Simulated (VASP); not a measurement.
# Cs2BeSe2 (P6/mmm) in VASP: a series of runs

The runs below take Cs2BeSe2 through single point, relaxation of cell and atoms, with PBE.

All numbers are computed with VASP 6.6.1; they aren't measurements. Logs are shortened: lines on timing, memory, paths and dates and some standing lists are left out, and cuts for length are marked.

## 1. The cell of the first run

Symmetry: P6/mmm, No. 191, hexagonal system. Conventional cell: a = 5.729 Å, b = 5.729 Å, c = 6.702 Å, α = 90.00°, β = 90.00°, γ = 120.00°. Within 4.3 Å of Cs (site symmetry -6m2) lie 3 Cs at 3.31 Å and 2 Se at 3.35 Å. Within 4.3 Å of Be (site symmetry 6/mmm) lie 6 Se at 3.31 Å. Se (site symmetry -6m2) has 3 Se at 3.31 Å and 3 Be at 3.31 Å and 2 Cs at 3.35 Å within 4.3 Å.

The cell was generated, and may not be a known phase.

## 2. Single point, PBE

The input, INCAR:

```
SYSTEM = Cs2BeSe2
PREC = Accurate
ENCUT = 520
EDIFF = 1E-6
ISMEAR = 0
SIGMA = 0.1
LREAL = .FALSE.
LASPH = .TRUE.
NELM = 100
ALGO = Normal
ISIF = 2
LWAVE = .FALSE.
LCHARG = .TRUE.
GGA = PE
LELF = .TRUE.
LVHAR = .TRUE.
NBANDS = 24
```

The input, KPOINTS:

```
regular mesh
0
G
  9 9 6
  0 0 0
```

The input, POSCAR:

```
Cs2BeSe2
1.0
    5.7285580643      0.0000000000      0.0000000000
   -2.8642790321      4.9610768107      0.0000000000
    0.0000000000      0.0000000000      6.7019552696
Cs Be Se
2 1 2
Direct
    0.3333333333      0.6666666667      0.0000000000
    0.6666666667      0.3333333333      0.0000000000
    0.0000000000      0.0000000000      0.5000000000
    0.3333333333      0.6666666667      0.5000000000
    0.6666666667      0.3333333333      0.5000000000
```

Potentials or basis: VASP PAW PBE potentials, release 64 (Cs_sv, Be, Se).

Run with:

```sh
cat potpaw_PBE.64/Cs_sv/POTCAR potpaw_PBE.64/Be/POTCAR potpaw_PBE.64/Se/POTCAR > POTCAR
mpirun -np 1 vasp_std > vasp.out
```

OUTCAR:

```text
SYSTEM = Cs2BeSe2
   PREC = Accurate
   ENCUT = 520
   EDIFF = 1E-6
   ISMEAR = 0
   LREAL = .FALSE.
   LASPH = .TRUE.
   NELM = 100
   ISIF = 2
   GGA = PE

 ion  position               nearest neighbor table
   1  0.333  0.667  0.000-
   2  0.667  0.333  0.000-
   3  0.000  0.000  0.500-
   4  0.333  0.667  0.500-
   5  0.667  0.333  0.500-

  LATTYP: Found a hexagonal cell.
 ALAT       =     5.7285580643
 C/A-ratio  =     1.1699201081

  Lattice vectors:

 A1 = (   5.7285580643,   0.0000000000,   0.0000000000)
 A2 = (  -2.8642790321,   4.9610768107,   0.0000000000)
 A3 = (   0.0000000000,   0.0000000000,   6.7019552696)

Analysis of symmetry for initial positions (statically):
=====================================================================
 Subroutine PRICEL returns:
 Original cell was already a primitive cell.

 Routine SETGRP: Setting up the symmetry group for a
 hexagonal supercell.

 Subroutine GETGRP returns: Found 24 space group operations
 (whereof 24 operations were pure point group operations)
 out of a pool of 24 trial point group operations.

The static configuration has the point symmetry D_6h.

Analysis of symmetry for dynamics (positions and initial velocities):
=====================================================================
 Subroutine PRICEL returns:
 Original cell was already a primitive cell.

 Routine SETGRP: Setting up the symmetry group for a
 hexagonal supercell.

 Subroutine GETGRP returns: Found 24 space group operations
 (whereof 24 operations were pure point group operations)
 out of a pool of 24 trial point group operations.

The dynamic configuration has the point symmetry D_6h.

 Subroutine INISYM returns: Found 24 space group operations
 (whereof 24 operations are pure point group operations),
 and found     1 'primitive' translations

----------------------------------------------------------------------------------------

                                     Primitive cell

  volume of cell :     190.4683

  direct lattice vectors                    reciprocal lattice vectors
     5.728558064  0.000000000  0.000000000     0.174563998  0.100784571  0.000000000
    -2.864279032  4.961076811  0.000000000     0.000000000  0.201569143  0.000000000
     0.000000000  0.000000000  6.701955270     0.000000000  0.000000000  0.149210187

  length of vectors
     5.728558064  5.728558064  6.701955270     0.201569143  0.201569143  0.149210187

[... 87 lines left out ...]
   LREAL  =      F    real-space projection
   EDIFFG = 0.1E-04   stopping-criterion for IOM
   NSW    =      0    number of steps for IOM
   IBRION =     -1    ionic relax: 0-MD 1-quasi-New 2-CG
   NFREE  =      0    steps in history (QN), initial steepest desc. (CG)
   ISIF   =      2    stress and relaxation
   ISYM   =      2    0-nonsym 1-usesym 2-fastsym
   POTIM  = 0.5000    time-step for ionic-motion
   TEBEG  =    0.0;   TEEND  =   0.0 temperature during run
   PSTRESS=    0.0 pullay stress
   NELECT =      32.0000    total number of electrons
   NUPDOWN=      -1.0000    fix difference up-down
   EMIN   =  10.00;   EMAX   =-10.00  energy-range for DOS
   EFERMI =   0.00;   METHOD = LEGACY
   ISMEAR =     0;   SIGMA  =   0.10  broadening in eV -4-tet -1-fermi 0-gaus
   EFERMI_NEDOS =   21; number of points for ismear=-14 and -15
   IALGO  =     38    algorithm
   IMIX   =      4    mixing-type and parameters
     AMIX     =   0.40;   BMIX     =  1.00
     AMIX_MAG =   1.60;   BMIX_MAG =  1.00
  volume/ion in A,a.u.               =      38.09       257.07
  Fermi-wavevector in a.u.,A,eV,Ry     =   0.903339  1.707062 11.102634  0.816021
  Thomas-Fermi vector in A             =   2.026652
   LORBIT       =      0    0 simple, 1 ext, 2 COOP (PROOUT), +10 PAW based schemes
   GGA     = PE    functional components
   LHFCALC =     F    Hartree Fock is set to
   AEXX    =    0.0000 exact exchange contribution
   IVDW    =     0    specifies the selected vdW correction
   LEPSILON=     F    determine dielectric tensor
   LRPA    =     F    only Hartree local field effects (RPA)
 non-spin polarized calculation
 Gauss-broadening in eV      SIGMA  =   0.10
  energy-cutoff  :      520.00
  volume of cell :      190.47
 maximum number of plane-waves:      5161
 NGX is ok and might be reduce to    48

 number of electron      32.0000002 magnetization

 Free energy of the ion-electron system (eV)
  ---------------------------------------------------
  ext. energy  EPLUGINS =         0.00000000
  ---------------------------------------------------
  free energy    TOTEN  =        -9.80343046 eV

  energy without entropy =       -9.78179015  energy(sigma->0) =       -9.79261031

 E-fermi :   2.1836     XC(G=0):  -7.8638

 val. band max:        2.1749093139   @ k =   0.2222   0.2222   0.3333
 cond. band min:       2.1869756271   @ k =   0.4444   0.0000   0.3333
 fundamental gap:      0.0120663132
 Fermi energy:         2.1836313043

 k-point     1 :       0.0000    0.0000    0.0000
  band No.  band energies     occupation
      1     -21.7074      2.00000
      2     -20.8510      2.00000
      3     -10.5379      2.00000
      4      -9.3943      2.00000
      5      -9.3943      2.00000
      6      -9.2402      2.00000
[... 637 lines left out ...]
     23       5.5788      0.00000
     24       5.5788      0.00000

 [... further k-points ...]

------------------------ aborting loop because EDIFF is reached ----------------------------------------

  FORCE on cell =-STRESS in cart. coord.  units (eV):
  Direction    XX          YY          ZZ          XY          YZ          ZX
  --------------------------------------------------------------------------------------
  -------------------------------------------------------------------------------------
  Total        0.0293692      0.0293692      0.2316231      0.0000000      0.0000000      0.0000000
  in kB        0.2470470      0.2470470      1.9483622      0.0000000      0.0000000      0.0000000
  external PRESSURE =       0.8141520 kB  Pullay stress =       0.0000000 kB

 VOLUME and BASIS-vectors are now :
 -----------------------------------------------------------------------------
  energy-cutoff  :      520.00
  volume of cell :      190.47
      direct lattice vectors                 reciprocal lattice vectors
     5.728558064  0.000000000  0.000000000     0.174563998  0.100784571  0.000000000
    -2.864279032  4.961076811  0.000000000     0.000000000  0.201569143  0.000000000
     0.000000000  0.000000000  6.701955270     0.000000000  0.000000000  0.149210187

 POSITION                                       TOTAL-FORCE (eV/Angst)
 -----------------------------------------------------------------------------------
     -0.00000      3.30738      0.00000         0.000000      0.000000      0.000000
      2.86428      1.65369      0.00000        -0.000000      0.000000     -0.000000
      0.00000      0.00000      3.35098        -0.000000     -0.000000     -0.000000
     -0.00000      3.30738      3.35098        -0.000000     -0.000000     -0.000000
      2.86428      1.65369      3.35098        -0.000000     -0.000000      0.000000
 -----------------------------------------------------------------------------------
    total drift:                               -0.000000      0.000000      0.000000

  FREE ENERGIE OF THE ION-ELECTRON SYSTEM (eV)
  ---------------------------------------------------
  free  energy   TOTEN  =        -9.8034304614 eV

  energy  without entropy=       -9.7817901493  energy(sigma->0) =       -9.79261031
```

OSZICAR:

```text
N       E                     dE             d eps       ncg     rms          rms(c)
DAV:   1     0.204190743708E+03    0.20419E+03   -0.12193E+04  2304   0.108E+03
DAV:   2     0.104718095646E+02   -0.19372E+03   -0.18293E+03  3144   0.186E+02
DAV:   3    -0.111135216032E+02   -0.21585E+02   -0.21232E+02  3024   0.693E+01
DAV:   4    -0.114706098609E+02   -0.35709E+00   -0.35660E+00  2872   0.107E+01
DAV:   5    -0.114768274864E+02   -0.62176E-02   -0.62149E-02  3168   0.125E+00    0.489E+00
DAV:   6    -0.994212909089E+01    0.15347E+01   -0.25874E+00  2960   0.555E+00    0.260E+00
DAV:   7    -0.984110085919E+01    0.10103E+00   -0.30030E-01  2976   0.211E+00    0.154E+00
DAV:   8    -0.981147545497E+01    0.29625E-01   -0.23680E-01  3152   0.184E+00    0.591E-01
DAV:   9    -0.980312441683E+01    0.83510E-02   -0.18104E-02  2832   0.478E-01    0.254E-01
DAV:  10    -0.980411722919E+01   -0.99281E-03   -0.83571E-03  3232   0.330E-01    0.744E-02
DAV:  11    -0.980361351589E+01    0.50371E-03   -0.68581E-04  2824   0.973E-02    0.427E-02
DAV:  12    -0.980345943969E+01    0.15408E-03   -0.24705E-04  3280   0.548E-02    0.178E-02
DAV:  13    -0.980342998777E+01    0.29452E-04   -0.12338E-04  3264   0.365E-02    0.456E-03
DAV:  14    -0.980343016530E+01   -0.17753E-06   -0.10734E-05  2696   0.129E-02    0.147E-03
DAV:  15    -0.980343046136E+01   -0.29606E-06   -0.32814E-07  2048   0.272E-03
   1 F= -.98034305E+01 E0= -.97926103E+01  d E =-.216403E-01
```

Run time: 2.5 min. Hardware: 1 thread of Intel Xeon 6975P-C (Granite Rapids), shared host; peak memory 0.45 GiB.

Results:

```
Free energy            : -9.8034 eV
Pressure               : 0.1 GPa
Band gap on the k mesh : zero (bands 16 and 17 overlap by 1.49 eV)
```

Stress tensor (GPa, compression positive):
```
0.02 0.00 0.00
0.00 0.02 0.00
0.00 0.00 0.19
```

Caveat: spin-orbit coupling is left out, which moves the levels of the heavy elements.

## 3. Relaxation of cell and atoms, PBE

This run uses another cell than the first one, of 38.74 Å³/atom.

The input, INCAR:

```
SYSTEM = Cs2BeSe2
ALGO = Normal
EDIFF = 1E-7
EDIFFG = -0.01
ENCUT = 600
GGA = PE
IBRION = 2
ISIF = 3
ISMEAR = 0
LASPH = .TRUE.
LCHARG = .FALSE.
LREAL = .FALSE.
LWAVE = .FALSE.
NELM = 100
NSW = 100
PREC = Accurate
SIGMA = 0.1
```

The input, KPOINTS:

```
k-points
0
G
  9 9 6
  0 0 0
```

Changes to POSCAR since step 2:

```diff
@@ -2,5 +2,5 @@
 1.0
-    5.7285580643      0.0000000000      0.0000000000
-   -2.8642790321      4.9610768107      0.0000000000
-    0.0000000000      0.0000000000      6.7019552696
+    5.8002032490      0.0000000000      0.0000000000
+   -2.9001016245      5.0231233608      0.0000000000
+    0.0000000000      0.0000000000      6.6491164649
 Cs Be Se
```

Potentials or basis: VASP PAW PBE potentials, release 64 (Cs_sv, Be, Se).

Run with:

```sh
cat potpaw_PBE.64/Cs_sv/POTCAR potpaw_PBE.64/Be/POTCAR potpaw_PBE.64/Se/POTCAR > POTCAR
mpirun -np 1 vasp_std > vasp.out
```

Run time: 8 min. Hardware: 1 thread of Intel Xeon 6975P-C (Granite Rapids), shared host; peak memory 0.52 GiB.

It converged, with:

```
Free energy                           : -9.8039 eV
Relaxed volume                        : 38.24 Å³/atom
Relaxed cell                          : a = 5.733 Å, b = 5.733 Å, c = 6.717 Å, α = 90.00°, β = 90.00°, γ = 120.00°
Space group after relaxing (to 0.1 Å) : P6/mmm (No. 191)
Energy gained by relaxing             : 1.7 meV/atom
Ionic steps                           : 5
Pressure after relaxing               : 0.0 GPa
Band gap on the k mesh                : zero (bands 16 and 17 overlap by 1.48 eV)
```

Step by step:
```
step  energy change (eV)  largest force (eV/Å)  pressure (GPa)  volume (Å³)
   1              0.0000                0.0000            0.10       193.72
   2             -0.0059                0.0000           -0.15       194.37
   3             -0.0060                0.0000           -0.19       194.48
   4             -0.0074                0.0000           -0.13       193.24
   5             -0.0083                0.0000           -0.01       191.18
```

Final structure:
```cif
data_structure
_symmetry_space_group_name_H-M 'P 1'
_symmetry_Int_Tables_number 1
_cell_length_a 5.7326
_cell_length_b 5.7326
_cell_length_c 6.7173
_cell_angle_alpha 90.000
_cell_angle_beta 90.000
_cell_angle_gamma 120.000
_cell_volume 191.18
loop_
_atom_site_label
_atom_site_type_symbol
_atom_site_fract_x
_atom_site_fract_y
_atom_site_fract_z
_atom_site_occupancy
Cs1 Cs 0.33333 0.66667 0.00000 1
Cs2 Cs 0.66667 0.33333 0.00000 1
Be1 Be 0.00000 0.00000 0.50000 1
Se1 Se 0.33333 0.66667 0.50000 1
Se2 Se 0.66667 0.33333 0.50000 1
```

Levels at points of the mesh, in eV from the Fermi level:
```tsv
k point	band 14	band 15	band 16	band 17	band 18	band 19
(0.00, 0.00, 0.00)	-1.85	-1.27	-1.27	-0.57	0.91	1.83
(0.00, 0.00, 0.50)	-1.56	-1.41	-1.34	-1.34	-0.09	3.13
```

Caveat: spin-orbit coupling is left out, which moves the levels of the heavy elements.

## 4. Single point, PBE

This run uses another cell than the first one, of 39.90 Å³/atom.

The input, INCAR:

```
SYSTEM = Cs2BeSe2
  PREC = Accurate
  ENCUT = 520
  EDIFF = 1E-6
  ISMEAR = 0
  SIGMA = 0.1
  LREAL = .FALSE.
  LASPH = .TRUE.
  NELM = 100
  ALGO = Normal
  ISIF = 2
  LWAVE = .FALSE.
  LCHARG = .FALSE.
  GGA = PE
  NBANDS = 24
```

The input, KPOINTS:

```
regular mesh
0
G
  3 3 4
  0 0 0
```

The input, POSCAR:

```
Cs2BeSe2
1.0
    6.5362052400      0.0000000000      0.0000000000
   -3.2681026200      5.6605197800      0.0000000000
    0.0000000000      0.0000000000      5.3918905900
Cs Be Se
2 1 2
Direct
    0.3333333300      0.6666666700      0.0000000000
    0.6666666700      0.3333333300      0.0000000000
    0.0000000000      0.0000000000      0.5000000000
    0.3333333300      0.6666666700      0.5000000000
    0.6666666700      0.3333333300      0.5000000000
```

Run with:

```sh
cat potpaw_PBE.64/Cs_sv/POTCAR potpaw_PBE.64/Be/POTCAR potpaw_PBE.64/Se/POTCAR > POTCAR
mpirun -np 1 vasp_std > vasp.out
```

It took 30 s on 1 thread of Intel Xeon 6975P-C (Granite Rapids), shared host; peak memory 0.32 GiB.

It converged, with:

* Free energy: -7.0398 eV
* Pressure: 8.0 GPa
* Band gap on the k mesh: zero (bands 16 and 17 overlap by 2.78 eV)

Stress tensor (GPa, compression positive):
```
 0.69  0.00  0.00
 0.00  0.69  0.00
 0.00  0.00 22.48
```

Levels at points of the mesh, in eV from the Fermi level:
| k point | band 13 | band 14 | band 15 | band 16 | band 17 | band 18 | band 19 | band 20 | band 21 | band 22 |
| --- | --- | --- | --- | --- | --- | --- | --- | --- | --- | --- |
| (0.00, 0.00, 0.00) | -1.55 | -0.57 | -0.57 | 1.58 | 2.08 | 2.54 | 2.67 | 2.67 | 2.71 | 3.34 |
| (0.00, 0.00, 0.50) | -2.23 | -1.87 | -1.29 | -1.06 | -1.06 | 0.42 | 3.20 | 3.20 | 3.83 | 3.83 |

Caveat: the k points lie up to 0.37 Å⁻¹ apart, too coarse for converged energies and pressures of a metal; spin-orbit coupling is left out, which moves the levels of the heavy elements.

## 5. Single point, PBE

This run uses another cell than the first one, of 38.74 Å³/atom.

The input, INCAR:

```
SYSTEM = Cs2BeSe2
PREC     = Accurate       ! precision mode
ENCUT    = 520            ! plane-wave cutoff, eV
EDIFF    = 1E-6           ! SCF threshold, eV
ISMEAR   = 0              ! smearing method
SIGMA    = 0.1            ! smearing width, eV
LREAL    = .False.        ! projectors in reciprocal space
LASPH    = .True.         ! aspherical terms in the spheres
NELM     = 100            ! most SCF steps
ALGO     = Normal         ! electronic algorithm
ISIF     = 2              ! what is computed and relaxed
LWAVE    = .False.        ! write WAVECAR
LCHARG   = .False.        ! write CHGCAR
GGA      = PE             ! functional
NBANDS   = 24             ! bands
```

The input, KPOINTS:

```
Automatic mesh
0
Gamma
  3 3 4
  0 0 0
```

The input, POSCAR:

```
Cs2BeSe2
1.0
    5.8002032490      0.0000000000      0.0000000000
   -2.9001016245      5.0231233608      0.0000000000
    0.0000000000      0.0000000000      6.6491164649
Cs Be Se
2 1 2
Direct
    0.3333333333      0.6666666667      0.0000000000
    0.6666666667      0.3333333333      0.0000000000
    0.0000000000      0.0000000000      0.5000000000
    0.3333333333      0.6666666667      0.5000000000
    0.6666666667      0.3333333333      0.5000000000
```

Run with:

```sh
cat potpaw_PBE.64/Cs_sv/POTCAR potpaw_PBE.64/Be/POTCAR potpaw_PBE.64/Se/POTCAR > POTCAR
mpirun -np 1 vasp_std > vasp.out
```

Wall time 52 s (1 thread of Intel Xeon Platinum 8259CL at 2.50GHz (Skylake/Cascade Lake), shared host); peak memory 0.34 GiB.

It converged, with:

```
Free energy            : -9.9022 eV
Pressure               : 0.2 GPa
Band gap on the k mesh : zero (bands 16 and 17 overlap by 1.13 eV)
```

Stress tensor (GPa, compression positive):
```
0.02 0.00 0.00
0.00 0.02 0.00
0.00 0.00 0.45
```

Levels at points of the mesh, in eV from the Fermi level:
| k point | band 13 | band 14 | band 15 | band 16 | band 17 | band 18 | band 19 | band 20 |
| --- | --- | --- | --- | --- | --- | --- | --- | --- |
| (0.00, 0.00, 0.00) | -1.81 | -1.77 | -1.06 | -1.06 | -0.38 | 0.97 | 1.87 | 2.38 |
| (0.00, 0.00, 0.50) | -2.63 | -1.50 | -1.31 | -1.14 | -1.14 | -0.07 | 3.08 | 3.08 |

Caveat: the k points lie up to 0.42 Å⁻¹ apart, too coarse for converged energies and pressures of a metal; spin-orbit coupling is left out, which moves the levels of the heavy elements.

(Continued in part 2 of 2.)

The gap in the log of VASP goes by the Fermi energy; the results here count the filled bands.